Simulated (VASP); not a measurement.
Set up this calculation in VASP 6.6.1, as the native input.

```yaml
Task: single point
Functional: PBE
Potentials_or_basis: VASP PAW PBE potentials, release 64 (Li_sv, Si, N)
Cutoff: 750 eV
k_mesh: 5 × 5 × 3
Occupations: gaussian, width 0.2 eV
Spin: no spin polarisation
Dipole_correction: no
Further_INCAR_settings: ALGO = Normal; EDIFF = 1e-06; NBANDS = 26
```

The structure of Li3Si2N3 lies in POSCAR:

```
Li3Si2N3
1.0
    4.9520110639      0.0000000034      0.0000000000
   -2.4760055349      4.2885673794      0.0000000000
    0.0000000000      0.0000000000      4.1855447778
Li Si N
3 2 3
Direct
    0.5000000000      0.0000000000      0.0000000000
    0.0000000000      0.5000000000      0.0000000000
    0.5000000000      0.5000000000      0.0000000000
    0.0000000000      0.0000000000      0.2516202661
    0.0000000000      0.0000000000      0.7483797339
    0.5000000000      0.0000000000      0.5000000000
    0.0000000000      0.5000000000      0.5000000000
    0.5000000000      0.5000000000      0.5000000000
```

The cell was generated, and may not be a known phase.

The input as run:

INCAR

```
ALGO     = Normal         # electronic algorithm
EDIFF    = 1E-6           # SCF threshold, eV
ENCUT    = 750            # plane-wave cutoff, eV
GGA      = PE             # functional
GGA_COMPAT= False        
ISIF     = 2              # what is computed and relaxed
ISMEAR   = 0              # smearing method
LASPH    = True           # aspherical terms in the spheres
LCHARG   = False          # write CHGCAR
LREAL    = False          # projectors in reciprocal space
LWAVE    = False          # write WAVECAR
NBANDS   = 26             # bands
NELM     = 120            # most SCF steps
PREC     = Accurate       # precision mode
SIGMA    = 0.2            # smearing width, eV
```

KPOINTS

```
k-points
0
Gamma
  5 5 3
```

Potentials or basis: VASP PAW PBE potentials, release 64 (Li_sv, Si, N).

Command:

```console
$ cat potpaw_PBE.64/Li_sv/POTCAR potpaw_PBE.64/Si/POTCAR potpaw_PBE.64/N/POTCAR > POTCAR
$ mpirun -np 1 vasp_std > vasp.out
```

It gave:

```yaml
Pressure: -0.1 GPa
Largest_force: 0.047 eV/Å
Band_gap_on_the_k_mesh: zero (bands 16 and 17 overlap by 0.36 eV)
```

Caveat: the k points lie up to 0.50 Å⁻¹ apart.

Wall time 43 s on 1 thread of Intel(R) Xeon(R) Processor (Emerald Rapids), with other jobs on the host, peak memory 0.29 GiB.
